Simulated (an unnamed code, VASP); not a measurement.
## Cs2HgBr6: VASP beside the unnamed code

```
CELL_PARAMETERS angstrom
0.00000 5.35323 5.35323
5.35323 0.00000 5.35323
5.35323 5.35323 0.00000
ATOMIC_POSITIONS crystal
Hg 0.00000 0.00000 0.00000
Cs 0.25000 0.25000 0.25000
Cs 0.75000 0.75000 0.75000
Br 0.77000 0.23000 0.23000
Br 0.23000 0.77000 0.23000
Br 0.23000 0.77000 0.77000
Br 0.77000 0.23000 0.77000
Br 0.23000 0.23000 0.77000
Br 0.77000 0.77000 0.23000
```

Alike in both runs: task single point; functional HSE06; k mesh 2 × 2 × 2; no spin polarisation.

|  | VASP | unnamed code |
| --- | --- | --- |
| version | VASP 6.6.1 | unnamed code |
| potentials or method | VASP PAW PBE potentials, release 64 (Hg, Cs_sv, Br) | PAW plane waves |
| plane-wave cutoff (eV) | 400 | 420 |
| occupations | fermi-dirac, width 0.1 eV | fermi-dirac |
| valence electrons in the cell | 72 | 80 |

The unnamed code gave:

```
pressure (GPa)                     : 6.3
rms of the force components (eV/Å) : 1.103
```

**Question.** Estimate VASP's values.

**Answer.** Pressure (GPa): 6.5; rms of the force components (eV/Å): 1.156.

Atom by atom the forces differ by 0.052 eV/Å (rms over components). VASP's potentials hold 72 valence electrons a cell and the unnamed code's 80, so a difference there can come from the potentials and not from the codes. The unnamed code's warnings: filled band counts differ across k points, stress exchange threshold loose, stress scf threshold loose.

The k mesh is coarse, so the values compare programs but aren't converged. Spin-orbit coupling is off throughout.
